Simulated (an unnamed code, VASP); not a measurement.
**One calculation of Rb, two programs**

```
Rb
1.0
    -3.41273    3.41273    1.84072
     3.41273   -3.41273    1.84072
     3.41273    3.41273   -1.84072
Rb
2
Direct
  0.62500 0.87500 0.75000
  0.37500 0.12500 0.25000
```

Change from the starting cell: volume scaled by 0.45, LAPW.

Alike in both runs: task single point; functional PBE; k mesh 9 × 9 × 9; occupations fermi-dirac, width 0.08 eV; no spin polarisation.

|  | VASP | unnamed code |
| --- | --- | --- |
| version | VASP 6.6.1 | unnamed code |
| potentials or method | VASP PAW PBE potentials, release 64 (Rb_sv), cutoff 520 eV | all-electron LAPW, scalar-relativistic |

```csv
,VASP,unnamed code,unnamed code less VASP
pressure (GPa),7.9,7.9,-0.02
```

The unnamed code ran all-electron here, and VASP with PAW potentials.

Cost of the runs:

|  | VASP | unnamed code |
| --- | --- | --- |
| wall time | not given | 17 s |
| run on | 1 core | 1 thread |
| processor | AMD EPYC 9R45 (Zen 5) | Arm Neoverse V1 |
| launch command | `mpirun -np 1 vasp_std > vasp.out` | `dft run input.yaml --threads 1 --pin off --max-ram 2048MiB --backend cpu --events-out ev --progress --plain --runs-dir out` |

Each run was timed once on a shared host, so it is rough. A time includes anything else that the run computed. The unnamed code was a development build. These times show the scale of the cost.
